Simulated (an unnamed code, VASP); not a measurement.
Two plane-wave programs on Cs3O2

```
Cs O
1.0
     4.45724    0.00000    0.00000
    -2.22862    3.86008    0.00000
     0.00000    0.00000    9.65103
Cs O
3 2
Direct
  0.00000 0.00000 0.00000
  0.33333 0.66667 0.68151
  0.66667 0.33333 0.31849
  0.33333 0.66667 0.20325
  0.66667 0.33333 0.79675
```

Alike in both runs: functional PBE; k mesh 6 × 6 × 4; occupations gaussian, width 0.1 eV; collinear spin.

The unnamed code relaxed the structure, and its values are those at the end. VASP's run is a single point on that final structure, the one shown.

```csv
,VASP,unnamed code
version,VASP 6.6.1,unnamed code
potentials or method,"VASP PAW PBE potentials, release 64 (Cs_sv, O)","scalar-relativistic, plane waves, PAW"
plane-wave cutoff (eV),520,420
valence electrons in the cell,39,39
```

|  | VASP | unnamed code | unnamed code less VASP |
| --- | --- | --- | --- |
| gap on the k mesh at the Fermi level (eV) | none | none | - |
| pressure (GPa) | 0.1 | 0.0 | -0.14 |
| rms of the force components (eV/Å) | 0.024 | 0.009 | -0.0148 |
| net moment per atom (μB) | 0.20 | 0.20 | 0.000 |
| size of the moment on the site where the two differ most (μB) | 0.39 | 0.49 | +0.096 |

Site moments also hang on the region over which each program counts them. A gap of «none» marks a metal or a gap that the smearing closes.

Spin-orbit coupling is off throughout.

Run times:

- unnamed code: 227 s of wall time on 1 thread of an Arm Neoverse V2, started by `dft run input.yaml --threads 1 --pin off --max-ram 2560MiB --backend cpu --events-out ev --progress --plain --runs-dir out`.

Each run was timed once on a shared host, so it is rough. The unnamed code's time covers its whole relaxation, of 14 steps. The unnamed code was a development build.
